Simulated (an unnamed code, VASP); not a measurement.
## SnSe2: VASP beside the unnamed code

INCAR

```
PREC = Accurate ; ENCUT = 520
EDIFF = 1E-6 ; ISMEAR = 0
SIGMA = 0.03 ; LREAL = F
LASPH = T ; NELM = 100
ALGO = Normal ; ISIF = 2
LWAVE = F ; LCHARG = T
GGA = PE ; IVDW = 12
LELF = T ; LVHAR = T
NBANDS = 35
```

Contents of KPOINTS:

```
Automatic mesh
0
Gamma
  10 10 3
```

The input POSCAR:

```
SnSe2
1.0
   -3.8390485956      0.0000000000      0.0000000000
   -1.9195242978     -3.3247136102      0.0000000000
    0.0000000000      0.0000000000     12.7732622210
Sn Se
2 4
Direct
    0.0000000000      0.0000000000      0.7059626985
    0.0000000000      0.0000000000      0.2353208995
    0.3333333333      0.3333333333      0.8307547815
    0.3333333333      0.3333333333      0.3601129825
    0.6666666667      0.6666666667      0.1105288164
    0.6666666667      0.6666666667      0.5811706154
```

Input for the unnamed code:

```yaml
crystal:
  lattice:
    - [-3.8390485956, 0.0, 0.0]
    - [-1.9195242978, -3.3247136102, 0.0]
    - [0.0, 0.0, 12.773262221]
  atoms:
    - { symbol: Sn, position: [0.0, 0.0, 0.7059626985] }
    - { symbol: Sn, position: [0.0, 0.0, 0.2353208995] }
    - { symbol: Se, position: [0.3333333333, 0.3333333333, 0.8307547815] }
    - { symbol: Se, position: [0.3333333333, 0.3333333333, 0.3601129825] }
    - { symbol: Se, position: [0.6666666667, 0.6666666667, 0.1105288164] }
    - { symbol: Se, position: [0.6666666667, 0.6666666667, 0.5811706154] }
basis:
  ecutwfc: 420
kpoints:
  mp_grid: { grid: [10, 10, 3] }
hamiltonian:
  xc: pbe
  dispersion: d3bj
scf:
  occupations: { method: gaussian, width: 0.03 }
output:
  forces: true
  stress: true
  eigenvalues: true
```

Alike in both runs: task single point; functional PBE; dispersion D3(BJ); k mesh 10 × 10 × 3; occupations gaussian, width 0.03 eV; no spin polarisation.

|  | VASP | unnamed code |
| --- | --- | --- |
| version | VASP 6.6.1 | unnamed code |
| potentials or method | VASP PAW PBE potentials, release 64 (Sn_d, Se) | scalar-relativistic, plane waves, PAW |
| plane-wave cutoff (eV) | 520 | 420 |
| valence electrons in the cell | 52 | 92 |

VASP gave:

```
gap on the k mesh at the Fermi level (eV)                     : 0.64
least direct gap on the mesh (eV)                             : 0.94
pressure (GPa)                                                : -0.3
traceless stress, the component that is largest in VASP (GPa) : -0.18
rms of the force components (eV/Å)                            : 0.037
```

Problem. Which values does the unnamed code return?

Solution. gap on the k mesh at the Fermi level (eV): 0.64; least direct gap on the mesh (eV): 0.94; pressure (GPa): -0.4; traceless stress, the component that is largest in VASP (GPa): -0.19; rms of the force components (eV/Å): 0.032.

Atom by atom the forces differ by 0.007 eV/Å (rms over components). VASP's potentials hold 52 valence electrons a cell and the unnamed code's 92, so a difference there can come from the potentials and not from the codes.

Run times:

|  | VASP | unnamed code |
| --- | --- | --- |
| wall time | not given | 10 s |
| run on | 1 core | 2 threads |
| processor | Intel Xeon 6975P-C (Granite Rapids) | Intel Xeon Platinum 8259CL (Skylake/Cascade Lake) |
| launch command | `mpirun -np 1 vasp_std > vasp.out` | `dft run input.yaml --threads 2 --pin off --max-ram 5120MiB --backend cpu --events-out ev --progress --plain --runs-dir out` |

Each time is that of a single run on a shared host, so it is rough. A time includes anything else that the run computed. The unnamed code was a development build. These times show the scale of the cost.
